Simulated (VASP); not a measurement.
# Gd (Fd-3m) in VASP: single point with LDA

Aim: the single point of Gd with LDA.

Everything below comes from runs of VASP 6.6.1. Logs are shortened: lines on timing, memory, paths and dates and some standing lists are left out, and cuts for length are marked.

### Step 1. The cell of the first run

The structure is cubic, space group Fd-3m (No. 227). The conventional cell has a = 5.368 Å, b = 5.368 Å, c = 5.368 Å, α = 90.00°, β = 90.00°, γ = 90.00°. Gd (site symmetry -43m) has 4 Gd at 2.32 Å within 3.1 Å.

This isn't the form of Gd at room conditions, which is hcp.

### Step 2. Single point, LDA

Contents of INCAR:

```
SYSTEM = Gd
ALGO = Normal ; EDIFF = 1E-7
ENCUT = 520 ; GGA = CA
ISIF = 2 ; ISMEAR = -1
LASPH = .TRUE. ; LCHARG = .FALSE.
LREAL = .FALSE. ; LWAVE = .FALSE.
NBANDS = 25 ; NELM = 100
PREC = Accurate ; SIGMA = 0.13605693000000002
```

Contents of KPOINTS:

```
k-points
0
G
  9 9 9
  0 0 0
```

Contents of POSCAR:

```
Gd
1.0
    0.0000000000      2.6840393532      2.6840393532
    2.6840393532      0.0000000000      2.6840393532
    2.6840393532      2.6840393532      0.0000000000
Gd
2
Direct
    0.0000000000      0.0000000000      0.0000000000
    0.2500000000      0.2500000000      0.2500000000
```

Potentials or basis: VASP PAW PBE potentials, release 64 (Gd).

On the command line:

```console
$ cat potpaw_PBE.64/Gd/POTCAR > POTCAR
$ mpirun -np 1 vasp_std > vasp.out
```

OUTCAR:

```text
SYSTEM = Gd
   EDIFF = 1E-7
   ENCUT = 520
   GGA = CA
   ISIF = 2
   ISMEAR = -1
   LASPH = .TRUE.
   LREAL = .FALSE.
   NELM = 100
   PREC = Accurate

 ion  position               nearest neighbor table
   1  0.000  0.000  0.000-   2 2.32   2 2.32   2 2.32   2 2.32
   2  0.250  0.250  0.250-   1 2.32   1 2.32   1 2.32   1 2.32

  LATTYP: Found a face centered cubic cell.
 ALAT       =     5.3680787064

  Lattice vectors:

 A1 = (   0.0000000000,   2.6840393532,   2.6840393532)
 A2 = (   2.6840393532,   0.0000000000,   2.6840393532)
 A3 = (   2.6840393532,   2.6840393532,   0.0000000000)

Analysis of symmetry for initial positions (statically):
=====================================================================
 Subroutine PRICEL returns:
 Original cell was already a primitive cell.

 Routine SETGRP: Setting up the symmetry group for a
 face centered cubic supercell.

 Subroutine GETGRP returns: Found 48 space group operations
 (whereof 24 operations were pure point group operations)
 out of a pool of 48 trial point group operations.

The static configuration has the point symmetry T_d .
 The point group associated with its full space group is O_h .

Analysis of symmetry for dynamics (positions and initial velocities):
=====================================================================
 Subroutine PRICEL returns:
 Original cell was already a primitive cell.

 Routine SETGRP: Setting up the symmetry group for a
 face centered cubic supercell.

 Subroutine GETGRP returns: Found 48 space group operations
 (whereof 24 operations were pure point group operations)
 out of a pool of 48 trial point group operations.

The dynamic configuration has the point symmetry T_d .
 The point group associated with its full space group is O_h .

 Subroutine INISYM returns: Found 48 space group operations
 (whereof 24 operations are pure point group operations),
 and found     1 'primitive' translations

----------------------------------------------------------------------------------------

                                     Primitive cell

  volume of cell :      38.6720

  direct lattice vectors                    reciprocal lattice vectors
     0.000000000  2.684039353  2.684039353    -0.186286389  0.186286389  0.186286389
     2.684039353  0.000000000  2.684039353     0.186286389 -0.186286389  0.186286389
     2.684039353  2.684039353  0.000000000     0.186286389  0.186286389 -0.186286389

  length of vectors
     3.795804855  3.795804855  3.795804855     0.322657491  0.322657491  0.322657491

  position of ions in fractional coordinates (direct lattice)
     0.000000000  0.000000000  0.000000000
     0.250000000  0.250000000  0.250000000

  ion indices of the primitive-cell ions
   primitive index   ion index
                 1           1
                 2           2

----------------------------------------------------------------------------------------

 KPOINTS: k-points

Automatic generation of k-mesh.
 Grid dimensions read from file:
 generate k-points for:    9    9    9

 Generating k-lattice:

  Cartesian coordinates                     Fractional coordinates (reciprocal lattice)
    -0.020698488  0.020698488  0.020698488     0.111111111  0.000000000  0.000000000
     0.020698488 -0.020698488  0.020698488     0.000000000  0.111111111  0.000000000
     0.020698488  0.020698488 -0.020698488     0.000000000  0.000000000  0.111111111

  Length of vectors
     0.035850832  0.035850832  0.035850832

  Shift w.r.t. Gamma in fractional coordinates (k-lattice)
     0.000000000  0.000000000  0.000000000

 Subroutine IBZKPT returns following result:
 ===========================================

 Found     35 irreducible k-points:

 Following reciprocal coordinates:
            Coordinates               Weight
  0.000000  0.000000  0.000000      1.000000
  0.111111  0.000000  0.000000      8.000000
  0.222222  0.000000  0.000000      8.000000
  0.333333  0.000000  0.000000      8.000000
  0.444444  0.000000  0.000000      8.000000
  0.111111  0.111111  0.000000      6.000000
[... 16 lines left out ...]
 -0.333333  0.333333  0.000000     12.000000
  0.444444  0.444444  0.000000      6.000000
 [... further k-points ...]
   k-points           NKPTS =     35   k-points in BZ     NKDIM =     35   number of bands    NBANDS=     25
   number of dos      NEDOS =    301   number of ions     NIONS =      2
   total plane-waves  NPLWV =  21952
   dimension x,y,z NGX =    28 NGY =   28 NGZ =   28
   dimension x,y,z NGXF=    56 NGYF=   56 NGZF=   56
   ions per type =               2
   NGX,Y,Z   is equivalent  to a cutoff of  12.26, 12.26, 12.26 a.u.
   NGXF,Y,Z  is equivalent  to a cutoff of  24.53, 24.53, 24.53 a.u.
 SYSTEM =  Gd
   PREC   = accura    normal or accurate (medium, high low for compatibility)
   ISTART =      0    job   : 0-new  1-cont  2-samecut
   ICHARG =      2    charge: 1-file 2-atom 10-const
   ISPIN  =      1    spin polarized calculation?
   LNONCOLLINEAR =      F non collinear calculations
   LSORBIT =      F    spin-orbit coupling
   LASPH  =      T    aspherical Exc in radial PAW
   ENCUT  =  520.0 eV  38.22 Ry    6.18 a.u.   7.06  7.06  7.06*2*pi/ulx,y,z
   NELM   =    100;   NELMIN=  2; NELMDL= -5     # of ELM steps
   EDIFF  = 0.1E-06   stopping-criterion for ELM
   LREAL  =      F    real-space projection
   EDIFFG = 0.1E-05   stopping-criterion for IOM
   NSW    =      0    number of steps for IOM
   IBRION =     -1    ionic relax: 0-MD 1-quasi-New 2-CG
   NFREE  =      0    steps in history (QN), initial steepest desc. (CG)
   ISIF   =      2    stress and relaxation
   ISYM   =      2    0-nonsym 1-usesym 2-fastsym
   POTIM  = 0.5000    time-step for ionic-motion
   TEBEG  =    0.0;   TEEND  =   0.0 temperature during run
   PSTRESS=    0.0 pullay stress
   NELECT =      36.0000    total number of electrons
   NUPDOWN=      -1.0000    fix difference up-down
   EMIN   =  10.00;   EMAX   =-10.00  energy-range for DOS
   EFERMI =   0.00;   METHOD = LEGACY
   ISMEAR =    -1;   SIGMA  =   0.14  broadening in eV -4-tet -1-fermi 0-gaus
   EFERMI_NEDOS =   21; number of points for ismear=-14 and -15
   IALGO  =     38    algorithm
   IMIX   =      4    mixing-type and parameters
     AMIX     =   0.40;   BMIX     =  1.00
     AMIX_MAG =   1.60;   BMIX_MAG =  1.00
  volume/ion in A,a.u.               =      19.34       130.49
  Fermi-wavevector in a.u.,A,eV,Ry     =   1.598491  3.020709 34.765234  2.555173
  Thomas-Fermi vector in A             =   2.695932
   LORBIT       =      0    0 simple, 1 ext, 2 COOP (PROOUT), +10 PAW based schemes
   GGA     = CA    functional components
   LHFCALC =     F    Hartree Fock is set to
   AEXX    =    0.0000 exact exchange contribution
   IVDW    =     0    specifies the selected vdW correction
   LEPSILON=     F    determine dielectric tensor
   LRPA    =     F    only Hartree local field effects (RPA)
 non-spin polarized calculation
  energy-cutoff  :      520.00
  volume of cell :       38.67
 maximum number of plane-waves:      1051
   NGX = 15   NGY = 15   NGZ = 15

 number of electron      35.9999991 magnetization

 Free energy of the ion-electron system (eV)
  ---------------------------------------------------
  ext. energy  EPLUGINS =         0.00000000
  ---------------------------------------------------
  free energy    TOTEN  =       -12.09170712 eV

  energy without entropy =      -11.22031628  energy(sigma->0) =      -11.65601170

 E-fermi :   4.1887     XC(G=0): -12.6547

 val. band max:        4.1846134307   @ k =   0.2222   0.2222   0.0000
 cond. band min:       4.2040538214   @ k =  -0.3333   0.3333   0.1111
 fundamental gap:      0.0194403907
 Fermi energy:         4.1887391333

 k-point     1 :       0.0000    0.0000    0.0000
  band No.  band energies     occupation
      1     -39.4106      2.00000
      2     -35.4435      2.00000
      3     -17.9438      2.00000
      4     -17.9438      2.00000
      5     -17.9438      2.00000
      6     -14.0678      2.00000
[... 17 lines left out ...]
     24       4.7590      0.02980
     25       4.7590      0.02980

 k-point     2 :       0.1111    0.0000    0.0000
  band No.  band energies     occupation
      1     -39.3377      2.00000
      2     -35.5577      2.00000
      3     -18.0260      2.00000
      4     -18.0260      2.00000
      5     -17.9521      2.00000
      6     -13.9717      2.00000
[... 17 lines left out ...]
     24       4.8742      0.01289
     25       4.8742      0.01289

 k-point     3 :       0.2222    0.0000    0.0000
  band No.  band energies     occupation
      1     -39.1327      2.00000
      2     -35.8655      2.00000
      3     -18.2150      2.00000
      4     -18.2150      2.00000
      5     -17.9948      2.00000
      6     -13.6808      2.00000
[... 17 lines left out ...]
     24       5.0044      0.00497
     25       5.0044      0.00497

 k-point     4 :       0.3333    0.0000    0.0000
  band No.  band energies     occupation
      1     -38.8462      2.00000
      2     -36.2659      2.00000
      3     -18.4047      2.00000
      4     -18.4047      2.00000
      5     -18.0729      2.00000
      6     -13.3361      2.00000
[... 17 lines left out ...]
     24       5.1398      0.00184
     25       5.1398      0.00184
[... 477 lines left out ...]
 k-point    22 :      -0.4444    0.3333    0.0000
  band No.  band energies     occupation
      1     -38.0113      2.00000
      2     -37.2716      2.00000
      3     -19.2880      2.00000
      4     -18.9744      2.00000
      5     -16.2945      2.00000
      6     -14.9877      2.00000
[... 17 lines left out ...]
     24       4.8708      0.01321
     25       6.2716      0.00000

 k-point    23 :      -0.3333    0.3333    0.0000
  band No.  band energies     occupation
      1     -38.1180      2.00000
      2     -37.1541      2.00000
      3     -19.3553      2.00000
      4     -18.8375      2.00000
      5     -16.5623      2.00000
      6     -14.5733      2.00000
[... 17 lines left out ...]
     24       5.0199      0.00444
     25       5.6187      0.00005

 k-point    24 :       0.4444    0.4444    0.0000
  band No.  band energies     occupation
      1     -37.9790      2.00000
      2     -37.3068      2.00000
      3     -19.1094      2.00000
      4     -19.1094      2.00000
      5     -16.0680      2.00000
      6     -15.4937      2.00000
[... 17 lines left out ...]
     24       4.8443      0.01604
     25       7.2965      0.00000

 [... further k-points ...]

------------------------ aborting loop because EDIFF is reached ----------------------------------------

  FORCE on cell =-STRESS in cart. coord.  units (eV):
  Direction    XX          YY          ZZ          XY          YZ          ZX
  --------------------------------------------------------------------------------------
  -------------------------------------------------------------------------------------
  Total        0.7352626      0.7352626      0.7352626      0.0000000      0.0000000      0.0000000
  in kB       30.4618587     30.4618587     30.4618587      0.0000000      0.0000000      0.0000000
  external PRESSURE =      30.4618587 kB  Pullay stress =       0.0000000 kB

 VOLUME and BASIS-vectors are now :
 -----------------------------------------------------------------------------
  energy-cutoff  :      520.00
  volume of cell :       38.67
      direct lattice vectors                 reciprocal lattice vectors
     0.000000000  2.684039353  2.684039353    -0.186286389  0.186286389  0.186286389
     2.684039353  0.000000000  2.684039353     0.186286389 -0.186286389  0.186286389
     2.684039353  2.684039353  0.000000000     0.186286389  0.186286389 -0.186286389

 POSITION                                       TOTAL-FORCE (eV/Angst)
 -----------------------------------------------------------------------------------
      0.00000      0.00000      0.00000        -0.000000      0.000000     -0.000000
      1.34202      1.34202      1.34202         0.000000     -0.000000      0.000000
 -----------------------------------------------------------------------------------
    total drift:                                0.000000      0.000000      0.000000

  FREE ENERGIE OF THE ION-ELECTRON SYSTEM (eV)
  ---------------------------------------------------
  free  energy   TOTEN  =       -12.0917071156 eV

  energy  without entropy=      -11.2203162770  energy(sigma->0) =      -11.65601170
```

Wall time 55 s (1 thread of Intel Xeon 6975P-C (Granite Rapids), shared host); peak memory 0.16 GiB.

What came out:

| Item | Value |
| --- | --- |
| Free energy | -12.0917 eV |
| Pressure | 3.0 GPa |
| Band gap on the k mesh | zero (bands 18 and 19 overlap by 0.19 eV) |

Levels at points of the mesh, in eV from the Fermi level:
```csv
k point,band 14,band 15,band 16,band 17,band 18,band 19,band 20,band 21,band 22,band 23
"(0.00, 0.00, 0.00)",-0.68,-0.68,-0.44,-0.27,-0.27,0.35,0.35,0.35,0.54,0.57
```

Caveat: the cell stands under pressure; the PAW data sets were made with another functional, which shifts forces and pressure a little; spin-orbit coupling is left out, which moves the levels of the heavy elements; the run has no spin polarisation; semilocal functionals describe open f shells poorly, which spoils levels, moments and volumes. Spin polarisation is off, so any magnetic state and its effect on volume and gap are missing.
